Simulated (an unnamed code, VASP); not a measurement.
## Two plane-wave programs on Ca2AsI

```
Ca As I
1.0
     2.36826    1.36732    6.40298
    -2.36826    1.36732    6.40298
     0.00000   -2.73463    6.40298
Ca As I
2 1 1
Direct
  0.23130 0.23130 0.23130
  0.76870 0.76870 0.76870
  0.50000 0.50000 0.50000
  0.00000 0.00000 0.00000
```

Alike in both runs: task single point; functional LDA; k mesh 12 × 12 × 12; occupations gaussian, width 0.05 eV; no spin polarisation.

```csv
,VASP,unnamed code
version,VASP 6.6.1,unnamed code
potentials or method,"VASP PAW LDA potentials, release 64 (Ca_sv, As, I)","scalar-relativistic, plane waves, PAW"
plane-wave cutoff (eV),520,420
valence electrons in the cell,32,52
```

|  | VASP | unnamed code | unnamed code less VASP |
| --- | --- | --- | --- |
| gap on the k mesh at the Fermi level (eV) | 0.99 | 1.00 | +0.010 |
| least direct gap on the mesh (eV) | 1.11 | 1.12 | +0.008 |
| pressure (GPa) | -3.6 | -3.8 | -0.13 |
| traceless stress, the component that is largest in VASP (GPa) | 4.38 | 4.42 | +0.040 |
| rms of the force components (eV/Å) | 0.047 | 0.041 | -0.0056 |

LDA's correlation is that of Perdew and Zunger in VASP and of Perdew and Wang (1992) in the unnamed code. Atom by atom the forces differ by 0.006 eV/Å (rms over components). VASP's potentials hold 32 valence electrons a cell and the unnamed code's 52, so a difference there can come from the potentials and not from the codes.

Neither program's run includes spin-orbit coupling.

Run times:

- unnamed code: 47 s of wall time on 1 thread of an Arm Neoverse V2, started by `dft run input.yaml --threads 1 --pin off --max-ram 2560MiB --backend cpu --events-out ev --progress --plain --runs-dir out`.

Each run was timed once on a shared host, so it is rough. A time includes anything else that the run computed. The unnamed code was a development build. These times show the scale of the cost.
